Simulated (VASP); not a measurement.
Here is a VASP 6.6.1 calculation.

File INCAR:

```
  PREC = Accurate
  ENCUT = 520
  EDIFF = 1E-6
  ISMEAR = 0
  SIGMA = 0.01
  LREAL = F
  LASPH = T
  NELM = 80
  ALGO = Normal
  ISIF = 2
  LWAVE = F
  LCHARG = F
  GGA = PE
  NBANDS = 40
```

The input KPOINTS:

```
Automatic mesh
0
Gamma
  12 12 4
```

Contents of POSCAR:

```
TiGa2S4
1.0
    3.5379113886      0.0000000000      0.0000000000
   -1.7689556943      3.0639211389      0.0000000000
    0.0000000000      0.0000000000     15.7728219406
Ti Ga S
1 2 4
Direct
    0.0000000000      0.0000000000      1.0005126076
    0.3333333333      0.6666666667      0.4213809203
    0.3333333333      0.6666666667      0.5778538021
    0.0000000000      0.0000000000      0.3500008585
    0.0000000000      0.0000000000      0.6492344222
    0.6666666667      0.3333333333      0.9138388507
    0.3333333333      0.6666666667      0.0871785386
```

Potentials or basis: VASP PAW PBE potentials, release 64 (Ti_sv, Ga_d, S).

Command:

```console
$ cat potpaw_PBE.64/Ti_sv/POTCAR potpaw_PBE.64/Ga_d/POTCAR potpaw_PBE.64/S/POTCAR > POTCAR
$ mpirun -np 1 vasp_std > vasp.out
```

(1) What does it give for the pressure?

(2) Predict the largest force.

Answers

(1) 0.0 GPa.

(2) 0.008 eV/Å.

Caveat: this functional lacks dispersion, which binds layers or chains, so the pressure and a relaxed spacing across them are unreliable.

Run time: the PBE single point behind this (7 atoms in its input) took 17 min (wall time) on one MPI rank of Intel Xeon Platinum 8259CL (Skylake/Cascade Lake). The host was shared with other jobs, which can slow a run.
